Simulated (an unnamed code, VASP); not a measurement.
# GdO: VASP beside the unnamed code

```
CELL_PARAMETERS angstrom
5.40000 2.70000 2.70000
2.70000 5.40000 2.70000
2.70000 2.70000 5.40000
ATOMIC_POSITIONS crystal
Gd 0.00000 0.00000 0.00000
Gd 0.50000 0.50000 0.50000
O 0.37500 0.37500 0.37500
O 0.87500 0.87500 0.87500
```

Change from the starting cell: parallel moments scaled by 0.03, plain SCF.

Alike in both runs: task single point; functional r2SCAN; k mesh 6 × 6 × 6; occupations fermi-dirac, width 0.1 eV; collinear spin.

|  | VASP | unnamed code |
| --- | --- | --- |
| version | VASP 6.6.1 | unnamed code |
| potentials or method | VASP PAW PBE potentials, release 64 (Gd, O), cutoff 520 eV | PAW, plane waves, scalar-relativistic |
| valence electrons in the cell | 48 | 48 |

The unnamed code gave:

| Property | Result |
| --- | --- |
| pressure (GPa) | -2.7 |
| net moment per atom (μB) | 3.03 |
| size of the moment on the site where the two differ most (μB) | 6.67 |

Question: Which values does VASP return?

Answer: Pressure (GPa): -2.7; net moment per atom (μB): 3.03; size of the moment on the site where the two differ most (μB): 6.49.

VASP's potentials were made for PBE, not for r2SCAN. Site moments also hang on the region over which each program counts them. The unnamed code's warnings: stability check not made.

Neither program's run includes spin-orbit coupling.
